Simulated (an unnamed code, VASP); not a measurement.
Two plane-wave programs on ZnS

File POSCAR:

```
ZnS
1.0
    1.9030710000      1.0987390000      9.3519480000
   -1.9030710000      1.0987390000      9.3519480000
    0.0000000000     -2.1974770000      9.3519480000
Zn S
3 3
Direct
    0.9999710000      0.9999710000      0.9999710000
    0.2222690000      0.2222690000      0.2222690000
    0.4446130000      0.4446130000      0.4446130000
    0.0832670000      0.0832670000      0.0832670000
    0.5278420000      0.5278420000      0.5278420000
    0.3053630000      0.3053630000      0.3053630000
```

Contents of INCAR.step1:

```
SYSTEM = ZnS
PREC = Accurate
ENCUT = 520
ISMEAR = -1
SIGMA = 0.01
LREAL = .FALSE.
LASPH = .TRUE.
NELM = 150
LDAU = .TRUE.
LDAUTYPE = 2
LDAUL = 2 -1
LDAUU = 5 0
LDAUJ = 0 0
NBANDS = 36
GGA = PE
ALGO = Normal
EDIFF = 1E-4
LWAVE = .TRUE.
LCHARG = .FALSE.
```

Contents of INCAR.step2:

```
SYSTEM = ZnS
PREC = Accurate
ENCUT = 520
EDIFF = 1E-6
ISMEAR = -1
SIGMA = 0.01
LREAL = .FALSE.
LASPH = .TRUE.
NELM = 150
ALGO = Normal
ISIF = 2
LWAVE = .FALSE.
LCHARG = .FALSE.
LDAU = .TRUE.
LDAUTYPE = 2
LDAUL = 2 -1
LDAUU = 5 0
LDAUJ = 0 0
LDAUPRINT = 1
METAGGA = R2SCAN
LMIXTAU = .TRUE.
NBANDS = 36
ISTART = 1
```

KPOINTS

```
Automatic mesh
0
G
  6 6 6
  0 0 0
```

Input for the unnamed code:

```yaml
crystal:
  lattice:
    - [1.903071, 1.098739, 9.351948]
    - [-1.903071, 1.098739, 9.351948]
    - [0.0, -2.197477, 9.351948]
  atoms:
    - { symbol: Zn, position: [0.999971, 0.999971, 0.999971] }
    - { symbol: Zn, position: [0.222269, 0.222269, 0.222269] }
    - { symbol: Zn, position: [0.444613, 0.444613, 0.444613] }
    - { symbol: S, position: [0.083267, 0.083267, 0.083267] }
    - { symbol: S, position: [0.527842, 0.527842, 0.527842] }
    - { symbol: S, position: [0.305363, 0.305363, 0.305363] }
basis:
  ecutwfc: 500.0
kpoints:
  mp_grid:
    grid: [6, 6, 6]
hamiltonian:
  xc: r2scan
  hubbard:
    - { species: Zn, l: d, u_eff: 5.0 }
scf:
  occupations:
    method: fermi_dirac
    width: 0.01
output:
  eigenvalues: true
```

Alike in both runs: task single point; functional r2SCAN; k mesh 6 × 6 × 6; occupations fermi-dirac, width 0.01 eV; no spin polarisation; Hubbard terms Zn d U = 5.0 eV.

```csv
,VASP,unnamed code
version,VASP 6.6.1,unnamed code
potentials or method,"VASP PAW PBE potentials, release 64 (Zn, S), cutoff 520 eV","plane waves, PAW"
valence electrons in the cell,54,54
```

VASP gave:

* gap on the k mesh at the Fermi level (eV): 3.12

Question: What did the unnamed code give for the same quantities?

Answer: gap on the k mesh at the Fermi level (eV): 2.94.

VASP's potentials were made for PBE, not for r2SCAN. The programs project onto different local orbitals, so the same U acts differently, and such runs can settle in different states.
